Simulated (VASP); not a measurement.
# FeTePb2F6 (Fm-3m) in VASP: settings compared, part 2 of 2

VASP 6.6.1. Earlier steps stand in the parts before.

## 4. Single point, PBE

File INCAR:

```
PREC     = Accurate       # precision mode
ENCUT    = 600            # plane-wave cutoff, eV
EDIFF    = 1E-6           # SCF threshold, eV
ISMEAR   = -1             # smearing method
SIGMA    = 0.1            # smearing width, eV
LREAL    = F              # projectors in reciprocal space
LASPH    = T              # aspherical terms in the spheres
NELM     = 120            # most SCF steps
ALGO     = Normal         # electronic algorithm
ISIF     = 2              # what is computed and relaxed
LWAVE    = F              # write WAVECAR
LCHARG   = F              # write CHGCAR
GGA      = PE             # functional
NBANDS   = 53             # bands
NELECT   = 83.0         
GGA_COMPAT= F
```

File KPOINTS:

```
Automatic mesh
0
Gamma
  4 4 4
```

File POSCAR:

```
FeTePb2F6
1.0
    0.0000000000      4.1187650000      4.1187650000
    4.1187650000      0.0000000000      4.1187650000
    4.1187650000      4.1187650000      0.0000000000
F Pb Te Fe
6 2 1 1
Direct
    0.7392000000      0.2608000000      0.2608000000
    0.2608000000      0.7392000000      0.2608000000
    0.2608000000      0.7392000000      0.7392000000
    0.7392000000      0.2608000000      0.7392000000
    0.2608000000      0.2608000000      0.7392000000
    0.7392000000      0.7392000000      0.2608000000
    0.2500000000      0.2500000000      0.2500000000
    0.7500000000      0.7500000000      0.7500000000
    0.5000000000      0.5000000000      0.5000000000
    0.0000000000      0.0000000000      0.0000000000
```

Run with:

```console
> cat potpaw_PBE.64/F/POTCAR potpaw_PBE.64/Pb_d/POTCAR potpaw_PBE.64/Te/POTCAR potpaw_PBE.64/Fe/POTCAR > POTCAR
> mpirun -np 1 vasp_std > vasp.out
```

Run time: 1.9 min. Hardware: 1 thread of Intel Xeon 8481C, shared host; peak memory 0.36 GiB.

It converged, with:

```
Free energy   : -44.2985 eV
Largest force : 3.340 eV/Å
```

Forces on the atoms (eV/Å):
```
F   -3.340  0.000  0.000
F    0.000 -3.340  0.000
F    3.340  0.000  0.000
F    0.000  3.340  0.000
F    0.000  0.000 -3.340
F    0.000  0.000  3.340
Pb   0.000  0.000  0.000
Pb   0.000  0.000  0.000
Te   0.000  0.000  0.000
Fe   0.000  0.000  0.000
```

Levels at points of the mesh, in eV from the Fermi level:
```tsv
k point	band 40	band 41	band 42	band 43	band 44	band 45
(0.00, 0.00, 0.00)	-0.51	0.37	0.37	1.48	1.48	1.48
(0.50, 0.00, 0.00)	-0.49	-0.09	-0.09	0.05	0.54	1.34
(0.50, 0.50, 0.00)	-0.46	-0.46	-0.11	-0.11	0.38	0.82
```

Caveat: the cell carries a net charge on a neutralising background, which shifts energy and pressure; the cell is charged against a uniform background, so pressure and absolute levels hang on convention; spin-orbit coupling is left out, which moves the levels of the heavy elements; an odd number of electrons without spin polarisation forces a metal; a magnetic or distorted state may lie lower; the run has no spin polarisation; semilocal functionals often make such compounds metallic where correlation or magnetic order opens a gap, which also shifts bond lengths.
